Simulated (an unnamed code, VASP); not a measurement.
## Two plane-wave programs on Cl

Contents of INCAR:

```
ALGO = Normal
EDIFF = 1E-6
ENCUT = 500
GGA = PS
GGA_COMPAT = F
ISIF = 2
ISMEAR = 0
LASPH = T
LCHARG = F
LREAL = F
LWAVE = F
NBANDS = 14
NELM = 120
PREC = Accurate
SIGMA = 0.01
```

The input KPOINTS:

```
k-points
0
Gamma
  1 1 1
```

The input POSCAR:

```
Cl
1.0
   10.0000000000      0.0000000000      0.0000000000
    0.0000000000     10.5000000000      0.0000000000
    0.0000000000      0.0000000000     11.0000000000
Cl
2
Direct
    0.5000000000      0.5000000000      0.4096093284
    0.5000000000      0.5000000000      0.5903906716
```

Input for the unnamed code:

```yaml
crystal:
  lattice:
    - [10.0, 0.0, 0.0]
    - [0.0, 10.5, 0.0]
    - [0.0, 0.0, 11.0]
  atoms:
    - { symbol: Cl, position: [0.5, 0.5, 0.4096093284] }
    - { symbol: Cl, position: [0.5, 0.5, 0.5903906716] }
basis:
  ecutwfc: 420
kpoints:
  mp_grid: { grid: [1, 1, 1] }
hamiltonian:
  xc: pbesol
  pseudopotentials: { kind: paw, paw: { folder: soft_1 } }
scf:
  occupations: { method: gaussian, width: 0.01 }
output:
  forces: true
  stress: true
  eigenvalues: true
```

Alike in both runs: task single point; functional PBEsol; k mesh 1 × 1 × 1; occupations gaussian, width 0.01 eV; no spin polarisation.

|  | VASP | unnamed code |
| --- | --- | --- |
| version | VASP 6.6.1 | unnamed code |
| potentials or method | VASP PAW PBE potentials, release 64 (Cl) | scalar-relativistic, plane waves, PAW |
| plane-wave cutoff (eV) | 500 | 420 |
| valence electrons in the cell | 14 | 14 |

VASP gave:

```
gap on the k mesh at the Fermi level (eV) : 3.06
least direct gap on the mesh (eV)         : 3.06
rms of the force components (eV/Å)        : 0.095
```

**Question.** What did the unnamed code give for the same quantities?

**Answer.** gap on the k mesh at the Fermi level (eV): 3.01; least direct gap on the mesh (eV): 3.01; rms of the force components (eV/Å): 0.001.

VASP's potentials were made for PBE, not for PBEsol, and the unnamed code warns of the same on its side. Atom by atom the forces differ by 0.094 eV/Å (rms over components).

Cost of the runs:

|  | unnamed code | VASP |
| --- | --- | --- |
| wall time | 5.1 s | not given |
| run on | 3 threads | 1 core |
| processor | Intel Xeon at 2.3 GHz | Intel Xeon 8259CL |
| launch command | `dft run input.yaml --threads 3 --pin off --max-ram 6144MiB --backend cpu --events-out ev --progress --plain --runs-dir out` | `mpirun -np 1 vasp_gam > vasp.out` |

Each time is that of a single run on a shared host, so it is rough. A time includes anything else that the run computed. The unnamed code was a development build. These times show the scale of the cost.
